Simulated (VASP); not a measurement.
# GaAs (F-43m) in VASP: a series of runs, part 2 of 2

VASP 6.6.1. Earlier steps stand in the parts before.

### 5 Single point, LDA

This run uses another cell than the first one, of 22.58 Å³/atom.

INCAR

```
PREC     = Accurate       # precision mode
ENCUT    = 500            # plane-wave cutoff, eV
EDIFF    = 1E-6           # SCF threshold, eV
ISMEAR   = 0              # smearing method
SIGMA    = 0.1            # smearing width, eV
LREAL    = F              # projectors in reciprocal space
LASPH    = T              # aspherical terms in the spheres
NELM     = 120            # most SCF steps
ALGO     = Normal         # electronic algorithm
ISIF     = 2              # what is computed and relaxed
LWAVE    = F              # write WAVECAR
LCHARG   = T              # write CHGCAR
LELF     = T              # ELF
LVHAR    = T            
NBANDS   = 16             # bands
GGA_COMPAT= F
```

KPOINTS

```
Automatic mesh
0
Gamma
  6 6 6
```

POSCAR

```
GaAs
1.0
    0.0000000000      2.8265000000      2.8265000000
    2.8265000000      0.0000000000      2.8265000000
    2.8265000000      2.8265000000      0.0000000000
Ga As
1 1
Direct
    0.0000000000      0.0000000000      0.0000000000
    0.2500000000      0.2500000000      0.2500000000
```

Potentials or basis: VASP PAW LDA potentials, release 64 (Ga_d, As).

Run with:

```console
> cat potpaw_LDA.64/Ga_d/POTCAR potpaw_LDA.64/As/POTCAR > POTCAR
> mpirun -np 1 vasp_std > vasp.out
```

OUTCAR:

```text
PREC = Accurate
   ENCUT = 500
   EDIFF = 1E-6
   ISMEAR = 0
   LREAL = F
   LASPH = T
   NELM = 120
   ISIF = 2

 ion  position               nearest neighbor table
   1  0.000  0.000  0.000-   2 2.45   2 2.45   2 2.45   2 2.45
   2  0.250  0.250  0.250-   1 2.45   1 2.45   1 2.45   1 2.45

  LATTYP: Found a face centered cubic cell.
 ALAT       =     5.6530000000

  Lattice vectors:

 A1 = (   0.0000000000,   2.8265000000,   2.8265000000)
 A2 = (   2.8265000000,   0.0000000000,   2.8265000000)
 A3 = (   2.8265000000,   2.8265000000,   0.0000000000)

Analysis of symmetry for initial positions (statically):
=====================================================================
 Subroutine PRICEL returns:
 Original cell was already a primitive cell.

 Routine SETGRP: Setting up the symmetry group for a
 face centered cubic supercell.

 Subroutine GETGRP returns: Found 24 space group operations
 (whereof 24 operations were pure point group operations)
 out of a pool of 48 trial point group operations.

The static configuration has the point symmetry T_d .

Analysis of symmetry for dynamics (positions and initial velocities):
=====================================================================
 Subroutine PRICEL returns:
 Original cell was already a primitive cell.

 Routine SETGRP: Setting up the symmetry group for a
 face centered cubic supercell.

 Subroutine GETGRP returns: Found 24 space group operations
 (whereof 24 operations were pure point group operations)
 out of a pool of 48 trial point group operations.

The dynamic configuration has the point symmetry T_d .

 Subroutine INISYM returns: Found 24 space group operations
 (whereof 24 operations are pure point group operations),
 and found     1 'primitive' translations

[... 99 lines left out ...]
   EFERMI =   0.00;   METHOD = LEGACY
   ISMEAR =     0;   SIGMA  =   0.10  broadening in eV -4-tet -1-fermi 0-gaus
   EFERMI_NEDOS =   21; number of points for ismear=-14 and -15
   IALGO  =     38    algorithm
   IMIX   =      4    mixing-type and parameters
     AMIX     =   0.40;   BMIX     =  1.00
     AMIX_MAG =   1.60;   BMIX_MAG =  1.00
  volume/ion in A,a.u.               =      22.58       152.39
  Fermi-wavevector in a.u.,A,eV,Ry     =   1.204777  2.276698 19.748689  1.451488
  Thomas-Fermi vector in A             =   2.340492
   LORBIT       =      0    0 simple, 1 ext, 2 COOP (PROOUT), +10 PAW based schemes
   GGA     = CA    functional components
   LHFCALC =     F    Hartree Fock is set to
   AEXX    =    0.0000 exact exchange contribution
   IVDW    =     0    specifies the selected vdW correction
   LEPSILON=     F    determine dielectric tensor
   LRPA    =     F    only Hartree local field effects (RPA)
 non-spin polarized calculation
 Gauss-broadening in eV      SIGMA  =   0.10
  energy-cutoff  :      500.00
  volume of cell :       45.16
 maximum number of plane-waves:      1167
 NGX is ok and might be reduce to    30

 number of electron      17.9999995 magnetization

 Free energy of the ion-electron system (eV)
  ---------------------------------------------------
  ext. energy  EPLUGINS =         0.00000000
  ---------------------------------------------------
  free energy    TOTEN  =        -9.60976376 eV

  energy without entropy =       -9.60970582  energy(sigma->0) =       -9.60973479

 E-fermi :   3.9939     XC(G=0):  -9.9114

 val. band max:        3.8141321674   @ k =   0.0000   0.0000   0.0000
 cond. band min:       4.1445716727   @ k =   0.0000   0.0000   0.0000
 fundamental gap:      0.3304395052
 Fermi energy:         3.9938733575

 k-point     1 :       0.0000    0.0000    0.0000
  band No.  band energies     occupation
      1     -11.1283      2.00000
      2     -11.1283      2.00000
      3     -11.1283      2.00000
      4     -11.0504      2.00000
      5     -11.0504      2.00000
      6      -8.9541      2.00000
[... 281 lines left out ...]
      3     -11.0839      2.00000
      4     -11.0652      2.00000
      5     -11.0434      2.00000
      6      -6.4017      2.00000
[... 8 lines left out ...]
     15      15.9628      0.00000
     16      17.0412      0.00000

------------------------ aborting loop because EDIFF is reached ----------------------------------------

  FORCE on cell =-STRESS in cart. coord.  units (eV):
  Direction    XX          YY          ZZ          XY          YZ          ZX
  --------------------------------------------------------------------------------------
  -------------------------------------------------------------------------------------
  Total       -0.4570620     -0.4570620     -0.4570620      0.0000000      0.0000000     -0.0000000
  in kB      -16.2146941    -16.2146941    -16.2146941      0.0000000      0.0000000     -0.0000000
  external PRESSURE =     -16.2146941 kB  Pullay stress =       0.0000000 kB

 VOLUME and BASIS-vectors are now :
 -----------------------------------------------------------------------------
  energy-cutoff  :      500.00
  volume of cell :       45.16
      direct lattice vectors                 reciprocal lattice vectors
     0.000000000  2.826500000  2.826500000    -0.176897223  0.176897223  0.176897223
     2.826500000  0.000000000  2.826500000     0.176897223 -0.176897223  0.176897223
     2.826500000  2.826500000  0.000000000     0.176897223  0.176897223 -0.176897223

 POSITION                                       TOTAL-FORCE (eV/Angst)
 -----------------------------------------------------------------------------------
      0.00000      0.00000      0.00000         0.000000      0.000000      0.000000
      1.41325      1.41325      1.41325        -0.000000     -0.000000     -0.000000
 -----------------------------------------------------------------------------------
    total drift:                               -0.000000     -0.000000     -0.000000

  FREE ENERGIE OF THE ION-ELECTRON SYSTEM (eV)
  ---------------------------------------------------
  free  energy   TOTEN  =        -9.6097637556 eV

  energy  without entropy=       -9.6097058219  energy(sigma->0) =       -9.60973479
```

OSZICAR:

```text
N       E                     dE             d eps       ncg     rms          rms(c)
DAV:   1     0.851319649100E+02    0.85132E+02   -0.87160E+03   512   0.149E+03
DAV:   2    -0.282329157269E+01   -0.87955E+02   -0.83763E+02   576   0.316E+02
DAV:   3    -0.972808728595E+01   -0.69048E+01   -0.68792E+01   656   0.685E+01
DAV:   4    -0.984036844317E+01   -0.11228E+00   -0.11227E+00   608   0.976E+00
DAV:   5    -0.984208433928E+01   -0.17159E-02   -0.17159E-02   672   0.107E+00    0.299E+00
DAV:   6    -0.965450872523E+01    0.18758E+00   -0.21876E-01   784   0.814E+00    0.175E+00
DAV:   7    -0.961310143007E+01    0.41407E-01   -0.62856E-02   736   0.184E+00    0.522E-01
DAV:   8    -0.960977406978E+01    0.33274E-02   -0.91155E-03   640   0.104E+00    0.103E-01
DAV:   9    -0.960975141603E+01    0.22654E-04   -0.68808E-04   656   0.329E-01    0.419E-02
DAV:  10    -0.960975863883E+01   -0.72228E-05   -0.40934E-05   752   0.655E-02    0.222E-02
DAV:  11    -0.960976389735E+01   -0.52585E-05   -0.71668E-06   608   0.413E-02    0.250E-03
DAV:  12    -0.960976375558E+01    0.14178E-06   -0.46907E-07   416   0.105E-02
   1 F= -.96097638E+01 E0= -.96097348E+01  d E =-.579337E-04
```

Wall time 9.5 s (1 thread of Intel Xeon 8481C, shared host); peak memory 0.15 GiB.

Results:

```yaml
Free_energy: -9.6098 eV
Pressure: -1.6 GPa
Band_gap_on_the_k_mesh: 0.33 eV
```

Levels at points of the mesh, in eV from the valence-band top:
```tsv
k point	band 5	band 6	band 7	band 8	band 9	band 10	band 11	band 12	band 13	band 14
(0.00, 0.00, 0.00)	-14.86	-12.77	0.00	0.00	0.00	0.33	3.67	3.67	3.67	7.34
(0.50, 0.00, 0.00)	-14.86	-11.00	-6.70	-1.15	-1.15	0.86	4.57	4.57	7.56	10.20
(0.50, 0.50, 0.00)	-14.85	-10.26	-6.88	-2.69	-2.69	1.33	1.55	10.04	10.04	10.79
```

Caveat: semilocal functionals underestimate gaps, and a narrow one can read as zero.

### 6 Summary

```csv
task,cell,k mesh,smearing,gap on the mesh (eV),pressure (GPa)
single point,"a = 3.962 Å, angles 60.0°, 2 atoms",10 × 10 × 10,gaussian 0.01 eV,0.54,0.3
relaxation of cell and atoms,"relaxed from a = 3.997 Å, angles 60.0°, 2 atoms",10 × 10 × 10,gaussian 0.01 eV,0.50,0.0
single point,"a = 3.997 Å, angles 60.0°, 2 atoms",6 × 6 × 6,gaussian 0.1 eV,0.33,-1.6
```

Alike in all rows: level LDA; potentials or basis VASP PAW LDA potentials, release 64 (Ga_d, As); no spin polarisation; cutoff (eV) 500.

Caveats: semilocal functionals underestimate gaps, and a narrow one can read as zero.

Absolute energies hang on the potentials; compare differences alone.
